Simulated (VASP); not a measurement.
# KScSe2 (Pmmn) in VASP: notebook

KScSe2 is run at these levels: r2SCAN; tasks: single point.

Program: VASP 6.6.1. These are calculated values, not measurements. Logs are shortened: lines on timing, memory, paths and dates and some standing lists are left out, and cuts for length are marked.

### 1 The cell of the first run

It takes space group Pmmn (No. 59, orthorhombic). The conventional cell has a = 3.874 Å, b = 5.847 Å, c = 9.008 Å, α = 90.00°, β = 90.00°, γ = 90.00°. K (site symmetry mm2) has 6 Se at 3.02 to 3.31 Å and 6 K at 3.87 to 4.01 Å within 4.1 Å. Se (site symmetry mm2) has 2 Sc at 2.62 Å and 4 K at 3.02 to 3.31 Å within 3.5 Å. Se (site symmetry mm2) has 4 Sc at 2.70 to 2.93 Å and 2 K at 3.31 Å and 1 Se at 3.65 Å within 3.7 Å. Within 3.5 Å of Sc (site symmetry mm2) lie 6 Se at 2.62 to 2.93 Å.

### 2 Single point, r2SCAN (25.51 Å³/atom)

POSCAR

```
KScSe2
1.0
    3.8743692113      0.0000000000      0.0000000000
    0.0000000000      5.8466475850      0.0000000000
    0.0000000000      0.0000000000      9.0077157638
K Se Sc
2 4 2
Direct
    0.0000000000      0.0000000000      0.8926096297
    0.5000000000      0.5000000000      0.1073903703
    0.0000000000      0.5000000000      0.8100139948
    0.5000000000      0.0000000000      0.1899860052
    0.0000000000      0.5000000000      0.4053039031
    0.5000000000      0.0000000000      0.5946960969
    0.0000000000      0.0000000000      0.3864271808
    0.5000000000      0.5000000000      0.6135728192
```

INCAR.step1

```
SYSTEM = KScSe2
ALGO     = Normal         ! electronic algorithm
EDIFF    = 1E-4           ! SCF threshold, eV
ENCUT    = 520            ! plane-wave cutoff, eV
GGA      = PE             ! functional
ISMEAR   = 0              ! smearing method
LASPH    = .TRUE.         ! aspherical terms in the spheres
LCHARG   = .FALSE.        ! write CHGCAR
LREAL    = .FALSE.        ! projectors in reciprocal space
LWAVE    = .TRUE.         ! write WAVECAR
NBANDS   = 42             ! bands
NELM     = 60             ! most SCF steps
PREC     = Accurate       ! precision mode
SIGMA    = 0.01           ! smearing width, eV
```

INCAR.step2

```
SYSTEM = KScSe2
ALGO     = Normal         ! electronic algorithm
EDIFF    = 1E-7           ! SCF threshold, eV
ENCUT    = 520            ! plane-wave cutoff, eV
ISIF     = 2              ! what is computed and relaxed
ISMEAR   = 0              ! smearing method
ISTART   = 1            
LASPH    = .TRUE.         ! aspherical terms in the spheres
LCHARG   = .TRUE.         ! write CHGCAR
LELF     = .TRUE.         ! ELF
LMIXTAU  = .TRUE.       
LREAL    = .FALSE.        ! projectors in reciprocal space
LVHAR    = .TRUE.       
LWAVE    = .FALSE.        ! write WAVECAR
METAGGA  = R2SCAN         ! meta-GGA
NBANDS   = 42             ! bands
NELM     = 60             ! most SCF steps
PREC     = Accurate       ! precision mode
SIGMA    = 0.01           ! smearing width, eV
```

KPOINTS

```
k-points
0
G
  6 4 2
  0 0 0
```

Potentials or basis: VASP PAW PBE potentials, release 64 (K_sv, Se, Sc_sv).

Command:

```
$ cat potpaw_PBE.64/K_sv/POTCAR potpaw_PBE.64/Se/POTCAR potpaw_PBE.64/Sc_sv/POTCAR > POTCAR
$ cp INCAR.step1 INCAR
$ mpirun -np 1 vasp_std > vasp.out
$ cp INCAR.step2 INCAR
$ mpirun -np 1 vasp_std > vasp.out
```

OUTCAR:

```text
SYSTEM = KScSe2
   EDIFF = 1E-7
   ENCUT = 520
   ISIF = 2
   ISMEAR = 0
   ISTART = 1
   LASPH = .TRUE.
   LREAL = .FALSE.
   METAGGA = R2SCAN
   NELM = 60
   PREC = Accurate

 ion  position               nearest neighbor table
   1  0.000  0.000  0.893-   3 3.02   3 3.02
   2  0.500  0.500  0.107-   4 3.02   4 3.02
   3  0.000  0.500  0.810-   8 2.62   8 2.62   1 3.02   1 3.02
   4  0.500  0.000  0.190-   7 2.62   7 2.62   2 3.02   2 3.02
   5  0.000  0.500  0.405-   8 2.70   8 2.70   7 2.93   7 2.93
   6  0.500  0.000  0.595-   7 2.70   7 2.70   8 2.93   8 2.93
   7  0.000  0.000  0.386-   4 2.62   4 2.62   6 2.70   6 2.70   5 2.93   5 2.93
   8  0.500  0.500  0.614-   3 2.62   3 2.62   5 2.70   5 2.70   6 2.93   6 2.93

  LATTYP: Found a simple orthorhombic cell.
 ALAT       =     3.8743692113
 B/A-ratio  =     1.5090579308
 C/A-ratio  =     2.3249502751

  Lattice vectors:

 A1 = (   3.8743692113,   0.0000000000,   0.0000000000)
 A2 = (   0.0000000000,   5.8466475850,   0.0000000000)
 A3 = (   0.0000000000,   0.0000000000,   9.0077157638)

Analysis of symmetry for initial positions (statically):
=====================================================================
 Subroutine PRICEL returns:
 Original cell was already a primitive cell.

 Routine SETGRP: Setting up the symmetry group for a
 simple orthorhombic supercell.

 Subroutine GETGRP returns: Found  8 space group operations
 (whereof  4 operations were pure point group operations)
 out of a pool of  8 trial point group operations.

The static configuration has the point symmetry C_2v.
 The point group associated with its full space group is D_2h.

Analysis of symmetry for dynamics (positions and initial velocities):
=====================================================================
 Subroutine PRICEL returns:
 Original cell was already a primitive cell.

 Routine SETGRP: Setting up the symmetry group for a
 simple orthorhombic supercell.

 Subroutine GETGRP returns: Found  8 space group operations
 (whereof  4 operations were pure point group operations)
 out of a pool of  8 trial point group operations.

The dynamic configuration has the point symmetry C_2v.
 The point group associated with its full space group is D_2h.

 Subroutine INISYM returns: Found  8 space group operations
 (whereof  4 operations are pure point group operations),
 and found     1 'primitive' translations

----------------------------------------------------------------------------------------

                                     Primitive cell

  volume of cell :     204.0434

  direct lattice vectors                    reciprocal lattice vectors
     3.874369211  0.000000000  0.000000000     0.258106532  0.000000000  0.000000000
     0.000000000  5.846647585  0.000000000     0.000000000  0.171038186  0.000000000
     0.000000000  0.000000000  9.007715764     0.000000000  0.000000000  0.111015936

  length of vectors
     3.874369211  5.846647585  9.007715764     0.258106532  0.171038186  0.111015936

  position of ions in fractional coordinates (direct lattice)
     0.000000000  0.000000000  0.892609630
     0.500000000  0.500000000  0.107390370
     0.000000000  0.500000000  0.810013995
     0.500000000  0.000000000  0.189986005
     0.000000000  0.500000000  0.405303903
     0.500000000  0.000000000  0.594696097
     0.000000000  0.000000000  0.386427181
     0.500000000  0.500000000  0.613572819

  ion indices of the primitive-cell ions
   primitive index   ion index
                 1           1
                 2           2
                 3           3
                 4           4
                 5           5
                 6           6
                 7           7
                 8           8

----------------------------------------------------------------------------------------

 KPOINTS: k-points

Automatic generation of k-mesh.
 Grid dimensions read from file:
 generate k-points for:    6    4    2

 Generating k-lattice:

  Cartesian coordinates                     Fractional coordinates (reciprocal lattice)
     0.043017755  0.000000000  0.000000000     0.166666667  0.000000000  0.000000000
     0.000000000  0.042759547  0.000000000     0.000000000  0.250000000  0.000000000
     0.000000000  0.000000000  0.055507968     0.000000000  0.000000000  0.500000000

  Length of vectors
     0.043017755  0.042759547  0.055507968

  Shift w.r.t. Gamma in fractional coordinates (k-lattice)
     0.000000000  0.000000000  0.000000000

 Subroutine IBZKPT returns following result:
 ===========================================

 Found     24 irreducible k-points:

 Following reciprocal coordinates:
            Coordinates               Weight
  0.000000  0.000000  0.000000      1.000000
  0.166667  0.000000  0.000000      2.000000
  0.333333  0.000000  0.000000      2.000000
  0.500000  0.000000  0.000000      1.000000
  0.000000  0.250000  0.000000      2.000000
  0.166667  0.250000  0.000000      4.000000
[... 16 lines left out ...]
  0.333333  0.500000  0.500000      2.000000
  0.500000  0.500000  0.500000      1.000000
   k-points           NKPTS =     24   k-points in BZ     NKDIM =     24   number of bands    NBANDS=     42
   number of dos      NEDOS =    301   number of ions     NIONS =      8
   total plane-waves  NPLWV = 100800
   dimension x,y,z NGX =    30 NGY =   48 NGZ =   70
   dimension x,y,z NGXF=    60 NGYF=   96 NGZF=  140
   ions per type =               2   4   2
   NGX,Y,Z   is equivalent  to a cutoff of  12.87, 13.65, 12.92 a.u.
   NGXF,Y,Z  is equivalent  to a cutoff of  25.75, 27.30, 25.84 a.u.
 SYSTEM =  KScSe2
   PREC   = accura    normal or accurate (medium, high low for compatibility)
   ISTART =      1    job   : 0-new  1-cont  2-samecut
   ICHARG =      0    charge: 1-file 2-atom 10-const
   ISPIN  =      1    spin polarized calculation?
   LNONCOLLINEAR =      F non collinear calculations
   LSORBIT =      F    spin-orbit coupling
   LASPH  =      T    aspherical Exc in radial PAW
   ENCUT  =  520.0 eV  38.22 Ry    6.18 a.u.   7.20 10.87 16.75*2*pi/ulx,y,z
   NELM   =     60;   NELMIN=  2; NELMDL=  0     # of ELM steps
   EDIFF  = 0.1E-06   stopping-criterion for ELM
   LREAL  =      F    real-space projection
   EDIFFG = 0.1E-05   stopping-criterion for IOM
   NSW    =      0    number of steps for IOM
   IBRION =     -1    ionic relax: 0-MD 1-quasi-New 2-CG
   NFREE  =      0    steps in history (QN), initial steepest desc. (CG)
   ISIF   =      2    stress and relaxation
   ISYM   =      2    0-nonsym 1-usesym 2-fastsym
   POTIM  = 0.5000    time-step for ionic-motion
   TEBEG  =    0.0;   TEEND  =   0.0 temperature during run
   PSTRESS=    0.0 pullay stress
   NELECT =      64.0000    total number of electrons
   NUPDOWN=      -1.0000    fix difference up-down
   EMIN   =  10.00;   EMAX   =-10.00  energy-range for DOS
   EFERMI =   0.00;   METHOD = LEGACY
   ISMEAR =     0;   SIGMA  =   0.01  broadening in eV -4-tet -1-fermi 0-gaus
   EFERMI_NEDOS =   21; number of points for ismear=-14 and -15
   IALGO  =     38    algorithm
   IMIX   =      4    mixing-type and parameters
     AMIX     =   0.40;   BMIX     =  1.00
     AMIX_MAG =   1.60;   BMIX_MAG =  1.00
  volume/ion in A,a.u.               =      25.51       172.12
  Fermi-wavevector in a.u.,A,eV,Ry     =   1.112314  2.101968 16.833697  1.237242
  Thomas-Fermi vector in A             =   2.248887
   LORBIT       =      0    0 simple, 1 ext, 2 COOP (PROOUT), +10 PAW based schemes
   METAGGA = R2SCAN    functional components
   LHFCALC =     F    Hartree Fock is set to
   AEXX    =    0.0000 exact exchange contribution
   IVDW    =     0    specifies the selected vdW correction
   LEPSILON=     F    determine dielectric tensor
   LRPA    =     F    only Hartree local field effects (RPA)
 non-spin polarized calculation
 Gauss-broadening in eV      SIGMA  =   0.01
  energy-cutoff  :      520.00
  volume of cell :      204.04
 maximum number of plane-waves:      5520
 NGX is ok and might be reduce to    30

 number of electron      63.9999997 magnetization

 Free energy of the ion-electron system (eV)
  ---------------------------------------------------
  ext. energy  EPLUGINS =         0.00000000
  ---------------------------------------------------
  free energy    TOTEN  =      -106.40128320 eV

  energy without entropy =     -106.40128320  energy(sigma->0) =     -106.40128320

 E-fermi :   2.2003     XC(G=0):  -9.5233

 val. band max:        2.0874743735   @ k =   0.0000   0.0000   0.0000
 cond. band min:       3.7651285178   @ k =   0.5000   0.0000   0.0000
 fundamental gap:      1.6776541444
 Fermi energy:         2.2003485225

 k-point     1 :       0.0000    0.0000    0.0000
  band No.  band energies     occupation
      1     -49.5606      2.00000
      2     -49.5583      2.00000
      3     -28.6315      2.00000
      4     -28.6074      2.00000
      5     -27.2800      2.00000
      6     -27.2584      2.00000
[... 34 lines left out ...]
     41       6.1468      0.00000
     42       6.4501      0.00000

 k-point     2 :       0.1667    0.0000    0.0000
  band No.  band energies     occupation
      1     -49.5598      2.00000
      2     -49.5578      2.00000
      3     -28.6257      2.00000
      4     -28.6049      2.00000
      5     -27.2778      2.00000
      6     -27.2590      2.00000
[... 34 lines left out ...]
     41       6.1191      0.00000
     42       6.1610      0.00000

 k-point     3 :       0.3333    0.0000    0.0000
  band No.  band energies     occupation
      1     -49.5581      2.00000
      2     -49.5570      2.00000
      3     -28.6130      2.00000
      4     -28.6010      2.00000
      5     -27.2721      2.00000
      6     -27.2613      2.00000
[... 897 lines left out ...]
      4     -28.6067      2.00000
      5     -27.2689      2.00000
      6     -27.2689      2.00000
[... 34 lines left out ...]
     41       6.5293      0.00000
     42       6.5293      0.00000

 k-point    24 :       0.5000    0.5000    0.5000
  band No.  band energies     occupation
      1     -49.5569      2.00000
      2     -49.5569      2.00000
      3     -28.6026      2.00000
      4     -28.6026      2.00000
      5     -27.2683      2.00000
      6     -27.2683      2.00000
[... 34 lines left out ...]
     41       6.5041      0.00000
     42       6.5041      0.00000

------------------------ aborting loop because EDIFF is reached ----------------------------------------

  FORCE on cell =-STRESS in cart. coord.  units (eV):
  Direction    XX          YY          ZZ          XY          YZ          ZX
  --------------------------------------------------------------------------------------
  -------------------------------------------------------------------------------------
  Total        2.6494969      1.9481747      2.6281791      0.0000000      0.0000000      0.0000000
  in kB       20.8042186     15.2973389     20.6368278      0.0000000      0.0000000      0.0000000
  external PRESSURE =      18.9127951 kB  Pullay stress =       0.0000000 kB

 VOLUME and BASIS-vectors are now :
 -----------------------------------------------------------------------------
  energy-cutoff  :      520.00
  volume of cell :      204.04
      direct lattice vectors                 reciprocal lattice vectors
     3.874369211  0.000000000  0.000000000     0.258106532  0.000000000  0.000000000
     0.000000000  5.846647585  0.000000000     0.000000000  0.171038186  0.000000000
     0.000000000  0.000000000  9.007715764     0.000000000  0.000000000  0.111015936

 POSITION                                       TOTAL-FORCE (eV/Angst)
 -----------------------------------------------------------------------------------
      0.00000      0.00000      8.04037         0.000000      0.000000      0.031581
      1.93718      2.92332      0.96734         0.000000      0.000000     -0.031581
      0.00000      2.92332      7.29638         0.000000      0.000000      0.197373
      1.93718      0.00000      1.71134         0.000000      0.000000     -0.197373
      0.00000      2.92332      3.65086         0.000000      0.000000     -0.191913
      1.93718      0.00000      5.35685         0.000000      0.000000      0.191913
      0.00000      0.00000      3.48083         0.000000      0.000000      0.022461
      1.93718      2.92332      5.52689         0.000000      0.000000     -0.022461
 -----------------------------------------------------------------------------------
    total drift:                                0.000000      0.000000      0.000000

  FREE ENERGIE OF THE ION-ELECTRON SYSTEM (eV)
  ---------------------------------------------------
  free  energy   TOTEN  =      -106.4012832030 eV

  energy  without entropy=     -106.4012832030  energy(sigma->0) =     -106.40128320
```

Run time: 17 min. Hardware: 1 thread of Intel Xeon 8259CL, shared host; peak memory 0.46 GiB.

What came out:

- Free energy: -106.4013 eV
- Pressure: 1.9 GPa
- Largest force: 0.197 eV/Å
- Band gap on the k mesh: 1.68 eV (least direct gap 1.77 eV)

Forces in eV/Å, atoms in the order of the input:
```
K    0.000  0.000  0.032
K    0.000  0.000 -0.032
Se   0.000  0.000  0.197
Se   0.000  0.000 -0.197
Se   0.000  0.000 -0.192
Se   0.000  0.000  0.192
Sc   0.000  0.000  0.022
Sc   0.000  0.000 -0.022
```

Stress tensor (GPa, compression positive):
```
2.08 0.00 0.00
0.00 1.53 0.00
0.00 0.00 2.06
```

Caveat: the PAW data sets were made with another functional, which shifts forces and pressure a little. A k mesh can miss the band edges.

### 3 Single point, r2SCAN

This run uses another cell than the first one, of 26.29 Å³/atom.

Edit POSCAR of step 2 so:

```diff
@@ -2,5 +2,5 @@
 1.0
-    3.8743692113      0.0000000000      0.0000000000
-    0.0000000000      5.8466475850      0.0000000000
-    0.0000000000      0.0000000000      9.0077157638
+    3.9139063217      0.0000000000      0.0000000000
+    0.0000000000      5.9063113750      0.0000000000
+    0.0000000000      0.0000000000      9.0996375795
 K Se Sc
```

INCAR.step1

```
PREC = Accurate
ENCUT = 520
ISMEAR = 0
SIGMA = 0.01
LREAL = F
LASPH = T
NELM = 80
NBANDS = 42
GGA = PE
ALGO = Normal
EDIFF = 1E-4
LWAVE = T
LCHARG = F
```

INCAR.step2

```
PREC = Accurate
ENCUT = 520
EDIFF = 1E-6
ISMEAR = 0
SIGMA = 0.01
LREAL = F
LASPH = T
NELM = 80
ALGO = Normal
ISIF = 2
LWAVE = F
LCHARG = T
METAGGA = R2SCAN
LMIXTAU = T
LELF = T
LVHAR = T
NBANDS = 42
ISTART = 1
```

KPOINTS

```
regular mesh
0
Gamma
  6 4 2
```

Potentials or basis: VASP PAW PBE potentials, release 64 (K_sv, Se, Sc_sv).

Command:

```
$ cat potpaw_PBE.64/K_sv/POTCAR potpaw_PBE.64/Se/POTCAR potpaw_PBE.64/Sc_sv/POTCAR > POTCAR
$ cp INCAR.step1 INCAR
$ mpirun -np 1 vasp_std > vasp.out
$ cp INCAR.step2 INCAR
$ mpirun -np 1 vasp_std > vasp.out
```

Run time: 20 min. Hardware: 1 thread of Intel Xeon 8259CL, shared host; peak memory 0.46 GiB.

The run converged. Its results:

```
Free energy            : -106.4425 eV
Pressure               : 0.2 GPa
Largest force          : 0.027 eV/Å
Band gap on the k mesh : 1.70 eV (least direct gap 1.80 eV)
```

Forces on the atoms (eV/Å):
```
K    0.000  0.000  0.004
K    0.000  0.000 -0.004
Se   0.000  0.000  0.027
Se   0.000  0.000 -0.027
Se   0.000  0.000 -0.023
Se   0.000  0.000  0.023
Sc   0.000  0.000  0.004
Sc   0.000  0.000 -0.004
```

Stress tensor (GPa, compression positive):
```
0.20 0.00 0.00
0.00 0.12 0.00
0.00 0.00 0.19
```

Levels at points of the mesh, in eV from the valence-band top:
```tsv
k point	band 28	band 29	band 30	band 31	band 32	band 33	band 34	band 35	band 36	band 37
(0.00, 0.00, 0.00)	-1.20	-0.88	-0.42	-0.22	0.00	1.80	2.13	2.17	2.42	2.83
(0.50, 0.00, 0.00)	-1.64	-1.42	-1.42	-0.93	-0.93	1.70	1.70	2.62	2.62	3.03
(0.00, 0.50, 0.00)	-1.58	-0.71	-0.71	-0.60	-0.60	2.06	2.06	2.82	2.82	3.02
(0.50, 0.50, 0.00)	-2.03	-1.62	-1.62	-1.10	-1.10	2.49	2.49	2.76	2.76	3.16
(0.00, 0.00, 0.50)	-1.15	-1.08	-0.91	-0.28	-0.06	1.98	2.12	2.17	2.50	2.84
(0.50, 0.00, 0.50)	-1.69	-1.43	-1.43	-0.95	-0.95	1.79	1.79	2.64	2.64	2.97
(0.00, 0.50, 0.50)	-1.66	-0.65	-0.65	-0.64	-0.64	2.16	2.16	2.82	2.82	2.99
(0.50, 0.50, 0.50)	-1.98	-1.56	-1.56	-1.03	-1.03	2.47	2.47	2.76	2.76	3.16
```

Caveat: the PAW data sets were made with another functional, which shifts forces and pressure a little. A k mesh can miss the band edges.
